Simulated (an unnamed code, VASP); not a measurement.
# Ca2Al2O3: VASP beside the unnamed code

```
CELL_PARAMETERS angstrom
-3.70000 3.70000 3.70000
3.70000 -3.70000 3.70000
3.70000 3.70000 -3.70000
ATOMIC_POSITIONS crystal
Ca 0.02000 0.50000 0.00000
Ca 0.00000 0.02000 0.50000
Ca 0.50000 0.00000 0.02000
Ca 0.48000 0.48000 0.48000
Al 0.50000 0.00000 0.55000
Al 0.55000 0.50000 0.00000
Al 0.00000 0.55000 0.50000
Al 0.95000 0.95000 0.95000
O 0.48000 0.75000 0.23000
O 0.25000 0.27000 0.02000
O 0.75000 0.23000 0.48000
O 0.02000 0.25000 0.27000
O 0.27000 0.02000 0.25000
O 0.23000 0.48000 0.75000
```

Alike in both runs: task relaxation of cell and atoms; functional PBE; k mesh 3 × 3 × 3; occupations gaussian, width 0.2 eV; no spin polarisation.

```csv
,VASP,unnamed code
version,VASP 6.6.1,unnamed code
potentials or method,"VASP PAW PBE potentials, release 64 (Ca_sv, Al, O)","scalar-relativistic, plane waves, PAW"
plane-wave cutoff (eV),600,420
valence electrons in the cell,88,88
```

VASP gave:

- gap on the k mesh at the Fermi level, each at its own relaxed structure (eV): none
- relaxed volume (Å³/atom): 14.46
- relaxed length of the cell vector where the two differ most in proportion (Å): 6.406

Q: Which values does the unnamed code return?

A: gap on the k mesh at the Fermi level, each at its own relaxed structure (eV): none; relaxed volume (Å³/atom): 14.47; relaxed length of the cell vector where the two differ most in proportion (Å): 6.409.

A gap of «none» marks a metal or a gap that the smearing closes.

The k mesh is coarse, so the values compare programs but aren't converged.

Run times:

- unnamed code: 19 s of wall time on 1 thread of an Intel Xeon 6975P-C (Granite Rapids), started by `dft run input.yaml --threads 1 --pin off --max-ram 2560MiB --backend cpu --events-out ev --progress --plain --runs-dir out`.

Each time is that of a single run on a shared host, so it is rough. The unnamed code's time covers its whole relaxation, of 7 steps. The unnamed code was a development build.
